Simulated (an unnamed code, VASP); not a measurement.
One calculation of Ni, two programs

File INCAR:

```
SYSTEM = Ni
PREC = Accurate ; ENCUT = 520
EDIFF = 1E-6 ; ISMEAR = -1
SIGMA = 0.05 ; LREAL = .False.
LASPH = .True. ; NELM = 150
ALGO = Normal ; ISIF = 2
LWAVE = .False. ; LCHARG = .False.
ISPIN = 2 ; MAGMOM = -0.616 -0.616 -0.63 -0.63
LORBIT = 11 ; LMAXMIX = 4
NBANDS = 32
```

The input KPOINTS:

```
Automatic mesh
0
Gamma
  17 17 5
  0 0 0
```

File POSCAR:

```
Ni
1.0
    2.3855956660      0.0000000000      0.0000000000
   -1.1927978330      2.0659864499      0.0000000000
    0.0000000000      0.0000000000      7.8214489294
Ni
4
Direct
    0.0000000000      0.0000000000      1.0000000000
    0.0000000000      0.0000000000      0.5000000000
    0.3333333333      0.6666666667      0.2500000000
    0.6666666667      0.3333333333      0.7500000000
```

Input for the unnamed code:

```yaml
crystal:
  lattice:
    - [2.385595666, 0.0, 0.0]
    - [-1.192797833, 2.0659864499, 0.0]
    - [0.0, 0.0, 7.8214489294]
  atoms:
    - { symbol: Ni, position: [0.0, 0.0, 1.0], spin: -0.616 }
    - { symbol: Ni, position: [0.0, 0.0, 0.5], spin: -0.616 }
    - { symbol: Ni, position: [0.3333333333, 0.6666666667, 0.25], spin: -0.63 }
    - { symbol: Ni, position: [0.6666666667, 0.3333333333, 0.75], spin: -0.63 }
hamiltonian:
  xc: lda
  pseudopotentials:
    kind: paw
    paw:
      Ni: "pseudopotentials/Ni.paw"
basis:
  ecutwfc: 420
  fft_grid_basis: typed
kpoints:
  mp_grid: { grid: [17, 17, 5], shift: [0, 0, 0] }
magnetization:
  spin_polarized: true
scf:
  occupations: { method: fermi_dirac, width: 0.05 }
  lower_state_search: "off"
output:
  stress: true
  write_density: true
  write_potential: true
  elf: true
  volumetric_format: npy
```

Alike in both runs: task single point; functional LDA; k mesh 17 × 17 × 5; occupations fermi-dirac, width 0.05 eV; collinear spin.

|  | VASP | unnamed code |
| --- | --- | --- |
| version | VASP 6.6.1 | unnamed code |
| potentials or method | VASP PAW LDA potentials, release 64 (Ni) | plane waves (420 eV) with PAW, scalar-relativistic |
| plane-wave cutoff (eV) | 520 | 420 |
| valence electrons in the cell | 40 | 72 |

```csv
,VASP,unnamed code,unnamed code less VASP
pressure (GPa),11.3,11.6,+0.38
"traceless stress, the component that is largest in VASP (GPa)",-0.13,-0.29,-0.159
net moment per atom (μB),0.56,0.58,+0.023
size of the moment on the site where the two differ most (μB),0.56,0.61,+0.051
```

The unnamed code warns that its potentials were made for another functional, while VASP's fit it. LDA's correlation is that of Perdew and Zunger in VASP and of Perdew and Wang (1992) in the unnamed code. Site moments also hang on the region over which each program counts them. VASP's potentials hold 40 valence electrons a cell and the unnamed code's 72, so a difference there can come from the potentials and not from the codes.
